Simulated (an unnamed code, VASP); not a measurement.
**Ta4O: VASP beside the unnamed code**

```
Ta O
1.0
     3.25750    0.00000    0.00000
     0.00000    3.25750    0.00000
     0.00000    0.00000    7.40934
Ta O
4 1
Direct
  0.00000 0.00000 0.50000
  0.50000 0.50000 0.78316
  0.50000 0.50000 0.21684
  0.00000 0.00000 0.00000
  0.50000 0.50000 0.50000
```

Alike in both runs: task single point; functional PBEsol; k mesh 12 × 12 × 6; occupations fermi-dirac, width 0.01 eV; no spin polarisation.

```csv
,VASP,unnamed code
version,VASP 6.6.1,unnamed code
potentials or method,"VASP PAW PBE potentials, release 64 (Ta_pv, O)","scalar-relativistic, plane waves, PAW"
plane-wave cutoff (eV),520,420
valence electrons in the cell,50,58
```

VASP gave:

- gap on the k mesh at the Fermi level (eV): none
- pressure (GPa): -7.9
- traceless stress, the component that is largest in VASP (GPa): -0.27
- rms of the force components (eV/Å): 0.018

Q: Estimate the unnamed code's values.

A: gap on the k mesh at the Fermi level (eV): none; pressure (GPa): -8.2; traceless stress, the component that is largest in VASP (GPa): -0.40; rms of the force components (eV/Å): 0.031.

VASP's potentials were made for PBE, not for PBEsol. Atom by atom the forces differ by 0.013 eV/Å (rms over components). A gap of «none» marks a metal or a gap that the smearing closes. VASP's potentials hold 50 valence electrons a cell and the unnamed code's 58, so a difference there can come from the potentials and not from the codes.

Spin-orbit coupling is off throughout.

Cost of the runs:

|  | VASP | unnamed code |
| --- | --- | --- |
| wall time | not given | 17 s |
| run on | 1 core | 1 thread |
| processor | AMD EPYC 9R45 (Zen 5) | Arm Neoverse V1 |
| launch command | `mpirun -np 1 vasp_std > vasp.out` | `dft run input.yaml --threads 1 --pin off --max-ram 2560MiB --backend cpu --events-out ev --progress --plain --runs-dir out` |

Each time is that of a single run on a shared host, so it is rough. A run may also have computed things that aren't shown. The unnamed code was a development build. These times show the scale of the cost.
